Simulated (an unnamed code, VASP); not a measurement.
# One calculation of GaP, two programs

File INCAR:

```
SYSTEM = GaP
PREC = Accurate ; ENCUT = 400
EDIFF = 1E-6 ; ISMEAR = 0
SIGMA = 0.05 ; LREAL = .FALSE.
LASPH = .TRUE. ; NELM = 120
ALGO = Normal ; ISIF = 2
LWAVE = .FALSE. ; LCHARG = .TRUE.
LDIPOL = .TRUE. ; IDIPOL = 3
DIPOL = 0.5 0.5 0.381 ; GGA = PE
IVDW = 12 ; LELF = .TRUE.
LVHAR = .TRUE. ; LVACPOTAV = .TRUE.
NBANDS = 26 ; GGA_COMPAT = .FALSE.
NELMDL = -8
```

The input KPOINTS:

```
regular mesh
0
G
  9 9 1
  0 0 0
```

Contents of POSCAR:

```
GaP
1.0
    3.8812079030      0.0000000000      0.0000000000
   -1.9406039515      3.3612246414      0.0000000000
    0.0000000000      0.0000000000     18.2936108563
Ga P
2 2
Direct
    0.3333333333      0.6666666667      0.2676784516
    0.6666666667      0.3333333333      0.5167711793
    0.6666666667      0.3333333333      0.2459875218
    1.0000000000      0.0000000000      0.4950802496
```

Input for the unnamed code:

```yaml
crystal:
  lattice:
    - [3.881207903, 0.0, 0.0]
    - [-1.9406039515, 3.3612246414, 0.0]
    - [0.0, 0.0, 18.2936108563]
  atoms:
    - { symbol: Ga, position: [0.3333333333, 0.6666666667, 0.2676784516] }
    - { symbol: P, position: [0.6666666667, 0.3333333333, 0.2459875218] }
    - { symbol: Ga, position: [0.6666666667, 0.3333333333, 0.5167711793] }
    - { symbol: P, position: [1.0, 0.0, 0.4950802496] }
basis:
  ecutwfc: 420
kpoints:
  mp_grid: { grid: [9, 9, 1] }
hamiltonian:
  xc: pbe
  pseudopotentials: { kind: paw, paw: { folder: soft_1 } }
  dispersion: d3bj
scf:
  occupations: { method: gaussian, width: 0.05 }
output:
  forces: true
  eigenvalues: true
efield:
  axis: 3
  dipole_correction: true
  ramp_width: 0.04
```

Alike in both runs: task single point; functional PBE; dispersion D3(BJ); k mesh 9 × 9 × 1; occupations gaussian, width 0.05 eV; no spin polarisation.

|  | VASP | unnamed code |
| --- | --- | --- |
| version | VASP 6.6.1 | unnamed code |
| potentials or method | VASP PAW PBE potentials, release 64 (Ga_d, P), cutoff 400 eV | scalar-relativistic, plane waves, PAW |
| valence electrons in the cell | 36 | 36 |

|  | VASP | unnamed code | unnamed code less VASP |
| --- | --- | --- | --- |
| gap on the k mesh at the Fermi level (eV) | 1.09 | 1.08 | -0.014 |
| least direct gap on the mesh (eV) | 1.49 | 1.48 | -0.004 |
| rms of the force components (eV/Å) | 0.033 | 0.033 | -0.0002 |

Run times:

|  | unnamed code | VASP |
| --- | --- | --- |
| wall time | 14 s | not given |
| run on | 1 thread | 1 core |
| processor | Arm Neoverse N1 | AMD EPYC 7R43 (Zen 3) |
| launch command | `dft run input.yaml --threads 1 --pin off --max-ram 3072MiB --backend cpu --events-out ev --progress --plain --runs-dir out` | `mpirun -np 1 vasp_std > vasp.out` |

Each run was timed once on a host shared with other jobs, which can slow it. A time includes anything else that the run computed. The unnamed code was a development build. These times show the scale of the cost.
